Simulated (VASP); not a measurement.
# K (Im-3m) in VASP: notebook

K is run at these levels: PBEsol; tasks: relaxation of cell and atoms.

All numbers are computed with VASP 6.6.1; they aren't measurements. Logs are shortened: lines on timing, memory, paths and dates and some standing lists are left out, and cuts for length are marked.

## 1. The cell of the first run

Symmetry: Im-3m, No. 229, cubic system. The conventional cell has a = 5.225 Å, b = 5.225 Å, c = 5.225 Å, α = 90.00°, β = 90.00°, γ = 90.00°.

## 2. Relaxation of cell and atoms, PBEsol

Contents of INCAR:

```
PREC = Accurate ; ENCUT = 500
EDIFF = 1E-7 ; ISMEAR = 1
SIGMA = 0.05 ; LREAL = F
LASPH = T ; NELM = 120
ALGO = Normal ; ISIF = 3
LWAVE = F ; LCHARG = F
GGA = PS ; IBRION = 2
NSW = 80 ; EDIFFG = -0.01
GGA_COMPAT = F ; NELMIN = 4
```

Contents of KPOINTS:

```
regular mesh
0
Gamma
  6 6 6
```

Contents of POSCAR:

```
K
1.0
    4.5249830354     -0.0000000251     -0.0000000434
   -1.5083276549      4.2661949272     -0.0000000434
   -1.5083276549     -2.1330974009      3.6946332206
K
1
Direct
    0.0000000000      0.0000000000      0.0000000000
```

Potentials or basis: VASP PAW PBE potentials, release 64 (K_sv).

Run with:

```console
cat potpaw_PBE.64/K_sv/POTCAR > POTCAR
mpirun -np 1 vasp_std > vasp.out
```

OUTCAR:

```text
PREC = Accurate
   ENCUT = 500
   EDIFF = 1E-7
   ISMEAR = 1
   LREAL = F
   LASPH = T
   NELM = 120
   ISIF = 3
   GGA = PS
   IBRION = 2
   NSW = 80
   EDIFFG = -0.01
   NELMIN = 4

 ion  position               nearest neighbor table
   1  0.000  0.000  0.000-

  LATTYP: Found a body centered cubic cell.
 ALAT       =     5.2250003472

  Lattice vectors:

 A1 = (   4.5249830354,  -0.0000000251,  -0.0000000434)
 A2 = (  -1.5083276549,   4.2661949272,  -0.0000000434)
 A3 = (  -1.5083276549,  -2.1330974009,   3.6946332206)

Analysis of symmetry for initial positions (statically):
=====================================================================
 Subroutine PRICEL returns:
 Original cell was already a primitive cell.

 Routine SETGRP: Setting up the symmetry group for a
 body centered cubic supercell.

 Subroutine GETGRP returns: Found 48 space group operations
 (whereof 48 operations were pure point group operations)
 out of a pool of 48 trial point group operations.

The static configuration has the point symmetry O_h .

Analysis of symmetry for dynamics (positions and initial velocities):
=====================================================================
 Subroutine PRICEL returns:
 Original cell was already a primitive cell.

 Routine SETGRP: Setting up the symmetry group for a
 body centered cubic supercell.

 Subroutine GETGRP returns: Found 48 space group operations
 (whereof 48 operations were pure point group operations)
 out of a pool of 48 trial point group operations.

The dynamic configuration has the point symmetry O_h .

 Subroutine INISYM returns: Found 48 space group operations
 (whereof 48 operations are pure point group operations),
 and found     1 'primitive' translations

----------------------------------------------------------------------------------------

                                     Primitive cell

  volume of cell :      71.3229

  direct lattice vectors                    reciprocal lattice vectors
     4.524983035 -0.000000025 -0.000000043     0.220995305  0.078133640  0.135331429
    -1.508327655  4.266194927 -0.000000043     0.000000003  0.234400919  0.135331429
    -1.508327655 -2.133097401  3.694633221     0.000000003  0.000000004  0.270662865

  length of vectors
     4.524983035  4.524983035  4.524983035     0.270662865  0.270662865  0.270662865

  position of ions in fractional coordinates (direct lattice)
     0.000000000  0.000000000  0.000000000

  ion indices of the primitive-cell ions
   primitive index   ion index
                 1           1

----------------------------------------------------------------------------------------

 KPOINTS: regular mesh

Automatic generation of k-mesh.
 Grid dimensions read from file:
 generate k-points for:    6    6    6

 Generating k-lattice:

  Cartesian coordinates                     Fractional coordinates (reciprocal lattice)
     0.036832551  0.013022273  0.022555238     0.166666667  0.000000000  0.000000000
     0.000000000  0.039066820  0.022555238     0.000000000  0.166666667  0.000000000
     0.000000000  0.000000001  0.045110477     0.000000000  0.000000000  0.166666667

  Length of vectors
     0.045110477  0.045110477  0.045110477

  Shift w.r.t. Gamma in fractional coordinates (k-lattice)
     0.000000000  0.000000000  0.000000000

 Subroutine IBZKPT returns following result:
 ===========================================

 Found     16 irreducible k-points:

 Following reciprocal coordinates:
            Coordinates               Weight
  0.000000  0.000000  0.000000      1.000000
  0.166667 -0.000000  0.000000     12.000000
  0.333333 -0.000000  0.000000     12.000000
  0.500000  0.000000  0.000000      6.000000
  0.166667  0.166667 -0.000000     24.000000
  0.333333  0.166667  0.000000     48.000000
  0.333333  0.333333  0.000000      8.000000
  0.166667  0.166667  0.166667      8.000000
  0.333333  0.166667  0.166667     12.000000
 -0.166667  0.166667  0.166667      6.000000
 -0.333333  0.333333  0.166667     24.000000
  0.500000  0.500000  0.166667     12.000000
 -0.333333  0.500000  0.166667     24.000000
 -0.333333  0.333333  0.333333      6.000000
  0.500000  0.500000  0.333333     12.000000
  0.500000  0.500000  0.500000      1.000000
   k-points           NKPTS =     16   k-points in BZ     NKDIM =     16   number of bands    NBANDS=      8
   number of dos      NEDOS =    301   number of ions     NIONS =      1
   total plane-waves  NPLWV =  46656
   dimension x,y,z NGX =    36 NGY =   36 NGZ =   36
   dimension x,y,z NGXF=    72 NGYF=   72 NGZF=   72
   ions per type =               1
   NGX,Y,Z   is equivalent  to a cutoff of  13.23, 13.23, 13.23 a.u.
   NGXF,Y,Z  is equivalent  to a cutoff of  26.45, 26.45, 26.45 a.u.
 SYSTEM =  unknown system
   PREC   = accura    normal or accurate (medium, high low for compatibility)
   ISTART =      0    job   : 0-new  1-cont  2-samecut
   ICHARG =      2    charge: 1-file 2-atom 10-const
   ISPIN  =      1    spin polarized calculation?
   LNONCOLLINEAR =      F non collinear calculations
   LSORBIT =      F    spin-orbit coupling
   LASPH  =      T    aspherical Exc in radial PAW
   ENCUT  =  500.0 eV  36.75 Ry    6.06 a.u.   8.25  8.25  8.25*2*pi/ulx,y,z
   NELM   =    120;   NELMIN=  4; NELMDL= -5     # of ELM steps
   EDIFF  = 0.1E-06   stopping-criterion for ELM
   LREAL  =      F    real-space projection
   EDIFFG = -.1E-01   stopping-criterion for IOM
   NSW    =     80    number of steps for IOM
   IBRION =      2    ionic relax: 0-MD 1-quasi-New 2-CG
   NFREE  =      1    steps in history (QN), initial steepest desc. (CG)
   ISIF   =      3    stress and relaxation
   ISYM   =      2    0-nonsym 1-usesym 2-fastsym
   POTIM  = 0.5000    time-step for ionic-motion
   TEBEG  =    0.0;   TEEND  =   0.0 temperature during run
   PSTRESS=    0.0 pullay stress
   NELECT =       9.0000    total number of electrons
   NUPDOWN=      -1.0000    fix difference up-down
   EMIN   =  10.00;   EMAX   =-10.00  energy-range for DOS
   EFERMI =   0.00;   METHOD = LEGACY
   ISMEAR =     1;   SIGMA  =   0.05  broadening in eV -4-tet -1-fermi 0-gaus
   EFERMI_NEDOS =   21; number of points for ismear=-14 and -15
   IALGO  =     38    algorithm
   IMIX   =      4    mixing-type and parameters
     AMIX     =   0.40;   BMIX     =  1.00
     AMIX_MAG =   1.60;   BMIX_MAG =  1.00
  volume/ion in A,a.u.               =      71.32       481.31
  Fermi-wavevector in a.u.,A,eV,Ry     =   0.821131  1.551713  9.173821  0.674257
  Thomas-Fermi vector in A             =   1.932236
   LORBIT       =      0    0 simple, 1 ext, 2 COOP (PROOUT), +10 PAW based schemes
   GGA     = PS    functional components
   LHFCALC =     F    Hartree Fock is set to
   AEXX    =    0.0000 exact exchange contribution
   IVDW    =     0    specifies the selected vdW correction
   LEPSILON=     F    determine dielectric tensor
   LRPA    =     F    only Hartree local field effects (RPA)
 conjugate gradient relaxation of ions
 non-spin polarized calculation
 Methfessel and Paxton  Order N= 1 SIGMA  =   0.05
  energy-cutoff  :      500.00
  volume of cell :       71.32
 maximum number of plane-waves:      1865
 NGX is ok and might be reduce to    36

 number of electron       9.0000000 magnetization

 Free energy of the ion-electron system (eV)
  ---------------------------------------------------
  ext. energy  EPLUGINS =         0.00000000
  ---------------------------------------------------
  free energy    TOTEN  =        -1.10924002 eV

  energy without entropy =       -1.10615700  energy(sigma->0) =       -1.10821235

 E-fermi :  -0.0727     XC(G=0):  -5.7733

 val. band max:       -0.3497849553   @ k =   0.1667   0.1667   0.1667
 cond. band min:      -0.0689807770   @ k =   0.3333   0.1667   0.0000
 fundamental gap:      0.2808041783
 Fermi energy:        -0.0726846548

 k-point     1 :       0.0000    0.0000    0.0000
  band No.  band energies     occupation
      1     -32.0735      2.00000
      2     -15.5810      2.00000
      3     -15.5810      2.00000
      4     -15.5810      2.00000
      5      -2.3031      2.00000
      6       4.2252      0.00000
      7       4.2252      0.00000
      8       4.2252      0.00000

 k-point     2 :       0.1667   -0.0000    0.0000
  band No.  band energies     occupation
      1     -32.0722      2.00000
      2     -15.6004      2.00000
      3     -15.5874      2.00000
      4     -15.5809      2.00000
      5      -1.9526      2.00000
      6       3.5881      0.00000
      7       3.8388      0.00000
      8       4.5095      0.00000

 k-point     3 :       0.3333   -0.0000    0.0000
  band No.  band energies     occupation
      1     -32.0698      2.00000
      2     -15.6386      2.00000
      3     -15.6002      2.00000
      4     -15.5809      2.00000
      5      -0.9672      2.00000
      6       2.0715      0.00000
      7       3.2892      0.00000
      8       5.0085      0.00000

 k-point     4 :       0.5000    0.0000    0.0000
  band No.  band energies     occupation
      1     -32.0686      2.00000
      2     -15.6575      2.00000
      3     -15.6066      2.00000
      4     -15.5809      2.00000
      5       0.3420     -0.00000
      6       0.6014     -0.00000
      7       3.0730      0.00000
      8       4.8405      0.00000

 k-point     5 :       0.1667    0.1667   -0.0000
  band No.  band energies     occupation
      1     -32.0704      2.00000
      2     -15.6264      2.00000
      3     -15.5954      2.00000
      4     -15.5854      2.00000
      5      -1.2830      2.00000
      6       2.7468      0.00000
      7       3.1411      0.00000
      8       4.7910      0.00000

 k-point     6 :       0.3333    0.1667    0.0000
  band No.  band energies     occupation
      1     -32.0686      2.00000
      2     -15.6478      2.00000
      3     -15.6105      2.00000
      4     -15.5869      2.00000
      5      -0.0690      0.87500
      6       1.4201      0.00000
      7       2.6404      0.00000
      8       4.6372      0.00000

 k-point     7 :       0.3333    0.3333    0.0000
  band No.  band energies     occupation
      1     -32.0680      2.00000
      2     -15.6336      2.00000
      3     -15.6336      2.00000
      4     -15.5906      2.00000
      5       1.1098      0.00000
      6       1.1098      0.00000
      7       1.5263      0.00000
      8       4.5440      0.00000

 k-point     8 :       0.1667    0.1667    0.1667
  band No.  band energies     occupation
      1     -32.0691      2.00000
      2     -15.6412      2.00000
      3     -15.5980      2.00000
      4     -15.5980      2.00000
      5      -0.3498      2.00000
      6       2.1766      0.00000
      7       2.1766      0.00000
      8       4.3480      0.00000

 k-point     9 :       0.3333    0.1667    0.1667
  band No.  band energies     occupation
      1     -32.0684      2.00000
      2     -15.6376      2.00000
      3     -15.6153      2.00000
      4     -15.5993      2.00000
      5       0.9416      0.00000
      6       0.9959      0.00000
      7       1.9894      0.00000
      8       3.6723      0.00000

 k-point    10 :      -0.1667    0.1667    0.1667
  band No.  band energies     occupation
      1     -32.0711      2.00000
      2     -15.6039      2.00000
      3     -15.5941      2.00000
      4     -15.5941      2.00000
      5      -1.6121      2.00000
      6       3.6616      0.00000
      7       3.7036      0.00000
      8       3.7036      0.00000

 k-point    11 :      -0.3333    0.3333    0.1667
  band No.  band energies     occupation
      1     -32.0688      2.00000
      2     -15.6352      2.00000
      3     -15.6074      2.00000
      4     -15.5956      2.00000
      5      -0.6555      2.00000
      6       2.2131      0.00000
      7       3.3382      0.00000
      8       3.8195      0.00000

 k-point    12 :       0.5000    0.5000    0.1667
  band No.  band energies     occupation
      1     -32.0676      2.00000
      2     -15.6521      2.00000
      3     -15.6140      2.00000
      4     -15.5948      2.00000
      5       0.6900     -0.00000
      6       0.7555     -0.00000
      7       3.1692      0.00000
      8       3.6641      0.00000

 k-point    13 :      -0.3333    0.5000    0.1667
  band No.  band energies     occupation
      1     -32.0672      2.00000
      2     -15.6427      2.00000
      3     -15.6256      2.00000
      4     -15.6007      2.00000
      5       0.4666     -0.00000
      6       1.6067      0.00000
      7       2.3507      0.00000
      8       4.1929      0.00000

 k-point    14 :      -0.3333    0.3333    0.3333
  band No.  band energies     occupation
      1     -32.0668      2.00000
      2     -15.6313      2.00000
      3     -15.6216      2.00000
      4     -15.6216      2.00000
      5       0.1928     -0.00000
      6       2.1093      0.00000
      7       3.3719      0.00000
      8       3.3719      0.00000

 k-point    15 :       0.5000    0.5000    0.3333
  band No.  band energies     occupation
      1     -32.0657      2.00000
      2     -15.6414      2.00000
      3     -15.6287      2.00000
      4     -15.6224      2.00000
      5       1.1894      0.00000
      6       1.4133      0.00000
      7       2.9674      0.00000
      8       3.3582      0.00000

 k-point    16 :       0.5000    0.5000    0.5000
  band No.  band energies     occupation
      1     -32.0648      2.00000
      2     -15.6361      2.00000
      3     -15.6361      2.00000
      4     -15.6361      2.00000
      5       1.5597      0.00000
      6       1.5597      0.00000
      7       3.4493      0.00000
      8       3.4493      0.00000

------------------------ aborting loop because EDIFF is reached ----------------------------------------

  FORCE on cell =-STRESS in cart. coord.  units (eV):
  Direction    XX          YY          ZZ          XY          YZ          ZX
  --------------------------------------------------------------------------------------
  -------------------------------------------------------------------------------------
  Total       -0.0006453     -0.0006453     -0.0006453      0.0000000     -0.0000000      0.0000000
  in kB       -0.0144948     -0.0144948     -0.0144948      0.0000000     -0.0000000      0.0000000
  external PRESSURE =      -0.0144948 kB  Pullay stress =       0.0000000 kB

 VOLUME and BASIS-vectors are now :
 -----------------------------------------------------------------------------
  energy-cutoff  :      500.00
  volume of cell :       71.32
      direct lattice vectors                 reciprocal lattice vectors
     4.524983035 -0.000000025 -0.000000043     0.220995305  0.078133640  0.135331429
    -1.508327655  4.266194927 -0.000000043     0.000000003  0.234400919  0.135331429
    -1.508327655 -2.133097401  3.694633221     0.000000003  0.000000004  0.270662865

 POSITION                                       TOTAL-FORCE (eV/Angst)
 -----------------------------------------------------------------------------------
      0.00000      0.00000      0.00000        -0.000000      0.000000      0.000000
 -----------------------------------------------------------------------------------
    total drift:                                0.000000      0.000000     -0.000000

  FREE ENERGIE OF THE ION-ELECTRON SYSTEM (eV)
  ---------------------------------------------------
  free  energy   TOTEN  =        -1.1092400215 eV

  energy  without entropy=       -1.1061569992  energy(sigma->0) =       -1.10821235

 reached required accuracy - stopping structural energy minimisation
```

Run time: 9.9 s. Hardware: 1 thread of Intel Xeon 8481C, shared host; peak memory 0.19 GiB.

What came out:

```
Free energy             : -1.1092 eV
Pressure after relaxing : 0.0 GPa
Band gap on the k mesh  : zero (an odd number of electrons rules out a gap without spin polarisation)
```

Final structure:
```cif
data_structure
_symmetry_space_group_name_H-M 'P 1'
_symmetry_Int_Tables_number 1
_cell_length_a 4.5250
_cell_length_b 4.5250
_cell_length_c 4.5250
_cell_angle_alpha 109.471
_cell_angle_beta 109.471
_cell_angle_gamma 109.471
_cell_volume 71.32
loop_
_atom_site_label
_atom_site_type_symbol
_atom_site_fract_x
_atom_site_fract_y
_atom_site_fract_z
_atom_site_occupancy
K1 K 0.00000 0.00000 0.00000 1
```

Caveat: the PAW data sets were made with another functional, which shifts forces and pressure a little.

(Part 1 of 2 ends here.)

The gap in the log of VASP goes by the Fermi energy; the results here count the filled bands.